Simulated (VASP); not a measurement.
Wanted: the native input for a VASP 6.6.1 run.

```
Task                   : single point
Functional             : PBE
Dispersion             : D3(BJ)
Potentials or basis    : VASP PAW PBE potentials, release 64 (Se, Pt)
Cutoff                 : 400 eV
k mesh                 : 9 × 9 × 1
Occupations            : gaussian, width 0.02 eV
Spin                   : no spin polarisation
Dipole correction      : yes
Further INCAR settings : ALGO = Normal; EDIFF = 1e-06; NBANDS = 18; NELMDL = -8
```

The structure of PtSe2 lies in POSCAR:

```
PtSe2
1.0
    3.6080000000      0.0000000000      0.0000000000
   -1.8040000000      3.1246196569      0.0000000000
    0.0000000000      0.0000000000     31.1212903780
Se Pt
2 1
Direct
    0.6666666667      0.3333333333      0.4567016668
    0.3333333333      0.6666666667      0.5432983332
    0.0000000000      0.0000000000      0.5000000000
```

These files were run (other wordings do the same):

INCAR

```
SYSTEM = PtSe2
ALGO     = Normal         ! electronic algorithm
DIPOL    = 0.5 0.5 0.500
EDIFF    = 1E-6           ! SCF threshold, eV
ENCUT    = 400            ! plane-wave cutoff, eV
GGA      = PE             ! functional
GGA_COMPAT= .False.      
IDIPOL   = 3            
ISIF     = 2              ! what is computed and relaxed
ISMEAR   = 0              ! smearing method
IVDW     = 12             ! dispersion correction
LASPH    = .True.         ! aspherical terms in the spheres
LCHARG   = .False.        ! write CHGCAR
LDIPOL   = .True.       
LREAL    = .False.        ! projectors in reciprocal space
LWAVE    = .False.        ! write WAVECAR
NBANDS   = 18             ! bands
NELM     = 120            ! most SCF steps
NELMDL   = -8           
PREC     = Accurate       ! precision mode
SIGMA    = 0.02           ! smearing width, eV
```

KPOINTS

```
k-points
0
Gamma
  9 9 1
  0 0 0
```

Potentials or basis: VASP PAW PBE potentials, release 64 (Se, Pt).

Command:

```console
$ cat potpaw_PBE.64/Se/POTCAR potpaw_PBE.64/Pt/POTCAR > POTCAR
$ mpirun -np 1 vasp_std > vasp.out
```

Results of the run:

- Largest force: 0.440 eV/Å
- Band gap on the k mesh: 1.30 eV (least direct gap 1.53 eV)
- Dispersion energy per atom: -0.314 eV

Caveat: spin-orbit coupling is left out, which moves the levels of the heavy elements.

Run time: 2.2 min on 1 thread of Intel Xeon 8481C (shared host), peak memory 0.37 GiB.
